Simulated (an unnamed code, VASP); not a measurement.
## One calculation of Mo, two programs

The input POSCAR:

```
Mo
1.0
   -1.5838089719      1.5838089719      1.5838089719
    1.5838089719     -1.5838089719      1.5838089719
    1.5838089719      1.5838089719     -1.5838089719
Mo
1
Direct
    0.0000000000      0.0000000000      0.0000000000
```

Contents of INCAR.step1:

```
SYSTEM = Mo
PREC     = Accurate       ! precision mode
ENCUT    = 520            ! plane-wave cutoff, eV
EDIFF    = 1E-5           ! SCF threshold, eV
ISMEAR   = -1             ! smearing method
SIGMA    = 0.05           ! smearing width, eV
LREAL    = .FALSE.        ! projectors in reciprocal space
LASPH    = .TRUE.         ! aspherical terms in the spheres
NELM     = 100            ! most SCF steps
ALGO     = Normal         ! electronic algorithm
ISIF     = 2              ! what is computed and relaxed
LWAVE    = .TRUE.         ! write WAVECAR
LCHARG   = .FALSE.        ! write CHGCAR
NBANDS   = 13             ! bands
GGA      = PE             ! functional
```

Contents of INCAR.step2:

```
SYSTEM = Mo
PREC     = Accurate       ! precision mode
ENCUT    = 520            ! plane-wave cutoff, eV
EDIFF    = 1E-6           ! SCF threshold, eV
ISMEAR   = -1             ! smearing method
SIGMA    = 0.05           ! smearing width, eV
LREAL    = .FALSE.        ! projectors in reciprocal space
LASPH    = .TRUE.         ! aspherical terms in the spheres
NELM     = 100            ! most SCF steps
ALGO     = Normal         ! electronic algorithm
ISIF     = 2              ! what is computed and relaxed
LWAVE    = .FALSE.        ! write WAVECAR
LCHARG   = .FALSE.        ! write CHGCAR
GGA      = PS             ! functional
LHFCALC  = .TRUE.         ! exact exchange
AEXX     = 0.25           ! exact-exchange fraction
HFSCREEN = 0.207          ! screening, 1/A
PRECFOCK = Normal       
NBANDS   = 13             ! bands
ISTART   = 1
```

Contents of KPOINTS:

```
regular mesh
0
G
  6 6 6
  0 0 0
```

The input input.yaml:

```yaml
crystal:
  lattice:
    - [-1.5838089719, 1.5838089719, 1.5838089719]
    - [1.5838089719, -1.5838089719, 1.5838089719]
    - [1.5838089719, 1.5838089719, -1.5838089719]
  atoms:
    - { symbol: Mo, position: [0.0, 0.0, 0.0] }
hamiltonian:
  xc:
    exchange: hjs_pbesol
    correlation: pbesol
    exx: { coeff: 0.25, omega: 0.207 }
  pseudopotentials: { kind: paw }
kpoints:
  mp_grid: { grid: [6, 6, 6] }
  band_path:
    path:
      - [[0.0, 0.0, 0.0], [0.5, -0.5, 0.5], [0.0, 0.0, 0.5], [0.0, 0.0, 0.0], [0.25, 0.25, 0.25], [0.5, -0.5, 0.5]]
      - [[0.25, 0.25, 0.25], [0.0, 0.0, 0.5]]
    npoints: 4
scf:
  occupations: { method: fermi_dirac, width: 0.05 }
  n_extra_bands: 6
output:
  forces: true
  stress: true
  eigenvalues: true
  fatbands: false
  write_density: true
  write_potential: true
  elf: true
  volumetric_format: npy
```

Alike in both runs: functional PBEsol-based screened hybrid with a share of 0.25 of exact exchange and HFSCREEN = 0.207; k mesh 6 × 6 × 6; occupations fermi-dirac, width 0.05 eV; no spin polarisation.

```csv
,VASP,unnamed code
version,VASP 6.6.1,unnamed code
potentials or method,"VASP PAW PBE potentials, release 64 (Mo_sv)",unnamed-code PAW
plane-wave cutoff (eV),520,420
valence electrons in the cell,14,14
task,single point,band structure
```

The unnamed code gave:

```
gap on the k mesh at the Fermi level (eV) : none
pressure (GPa)                            : -14.6
```

Which values does VASP return?

gap on the k mesh at the Fermi level (eV): none; pressure (GPa): -13.8.

VASP's potentials were made for PBE, not for PBEsol-based screened hybrid. A gap of «none» marks a metal or a gap that the smearing closes. With one functional, cell and mesh, what is left measures potentials, basis and numerics.

The k mesh is coarse, so the values compare programs but aren't converged.

Run times:

|  | VASP | unnamed code |
| --- | --- | --- |
| wall time | not given | 36 s |
| run on | 1 core | 2 threads |
| processor | AMD EPYC 7R13 (Zen 3) | Intel Xeon at 2.7 GHz |
| launch command | `mpirun -np 1 vasp_std > vasp.out` | `dft run input.yaml --threads 2 --pin off --max-ram 5632MiB --backend cpu --events-out ev --progress --plain --runs-dir out` |

Each run was timed once on a host shared with other jobs, which can slow it. A run may also have computed things that aren't shown. The unnamed code was a development build.
